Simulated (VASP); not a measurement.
The system is TiW2.

```
Ti W
1.0
     2.84642    0.00000    0.00000
    -1.42321    2.46507    0.00000
     0.00000    0.00000    6.97228
Ti W
1 2
Direct
  0.00000 0.00000 0.50000
  0.33333 0.66667 0.16667
  0.66667 0.33333 0.83333
```

| Quantity | Value |
| --- | --- |
| Program | VASP 6.6.1 |
| Task | relaxation of cell and atoms |
| Functional | PBE |
| Potentials or basis | VASP PAW PBE potentials, release 64 (Ti_sv, W_sv) |
| Cutoff | 600 eV |
| k mesh | 18 × 18 × 8 |
| Occupations | gaussian, width 0.1 eV |
| Spin | no spin polarisation |

At the start: pressure 4.0 GPa; volume 16.31 Å³/atom.

**Question.** Where does the relaxation end?

**Answer.** Over 32 steps the energy falls by 34.2 meV/atom and the volume is 16.62 Å³/atom (+1.9 %); space group P-3m1 (No. 164, to 0.1 Å) before and after.

Step by step:
| step | energy change (eV) | largest force (eV/Å) | pressure (GPa) | volume (Å³) |
| --- | --- | --- | --- | --- |
| 1 | 0.0000 | 0.2520 | 4.03 | 48.92 |
| 2 | 0.0466 | 0.1711 | -8.74 | 51.89 |
| 3 | -0.0127 | 0.1013 | -0.36 | 49.84 |
| 4 | -0.0127 | 0.1019 | -0.25 | 49.82 |
| 5 | -0.0149 | 0.0016 | -0.08 | 49.75 |
| 6 | -0.0158 | 0.1553 | 0.22 | 49.63 |
| 7 | -0.0173 | 0.1788 | 0.03 | 49.65 |
| 8 | -0.0219 | 0.2700 | -0.53 | 49.72 |
| 9 | -0.0376 | 0.5574 | -1.52 | 49.80 |
| 10 | -0.0316 | 1.0140 | -1.29 | 49.82 |
| 11 | -0.0472 | 0.7391 | -1.81 | 49.83 |
| 12 | -0.0518 | 0.9612 | -1.83 | 49.84 |
| 13 | -0.0520 | 0.8939 | -1.90 | 49.84 |
| 14 | -0.0522 | 0.9112 | -1.88 | 49.84 |
| 15 | -0.0525 | 0.9161 | -1.87 | 49.84 |
| 16 | -0.0533 | 0.9291 | -1.84 | 49.83 |
| 17 | -0.0542 | 0.9478 | -1.74 | 49.83 |
| 18 | -0.0551 | 0.9397 | -1.71 | 49.82 |
| 19 | -0.0579 | 0.9149 | -1.49 | 49.78 |
| 20 | -0.0632 | 0.8630 | -1.12 | 49.71 |
| 21 | -0.0724 | 0.7546 | -0.27 | 49.57 |
| 22 | -0.0846 | 0.5093 | 1.43 | 49.28 |
| 23 | -0.0819 | 0.0517 | 5.19 | 48.70 |
| 24 | -0.0880 | 0.2926 | 2.85 | 49.04 |
| 25 | -0.0939 | 0.2234 | 2.15 | 49.24 |
| 26 | -0.1018 | 0.0601 | 0.42 | 49.74 |
| 27 | -0.1023 | 0.0051 | -0.16 | 49.91 |
| 28 | -0.1023 | 0.0091 | -0.10 | 49.90 |
| 29 | -0.1024 | 0.0038 | -0.04 | 49.88 |
| 30 | -0.1025 | 0.0133 | 0.17 | 49.83 |
| 31 | -0.1025 | 0.0122 | 0.17 | 49.84 |
| 32 | -0.1025 | 0.0033 | 0.00 | 49.87 |

Final structure:
```xyz
3
Lattice="2.9963 0.0000 0.0000 -1.4982 2.5949 0.0000 0.0000 0.0000 6.4141" Properties=species:S:1:pos:R:3 pbc="T T T"
Ti    0.0000    0.0000    3.2071
W     0.0000    1.7299    1.0240
W     1.4982    0.8650    5.3901
```

Cost: the PBE cell relaxation behind this (3 atoms in its input) took 1.7 h on one MPI rank of Intel Xeon 6975P-C (Granite Rapids). Launch command: `mpirun -np 1 vasp_std > vasp.out`. The host was shared with other jobs.
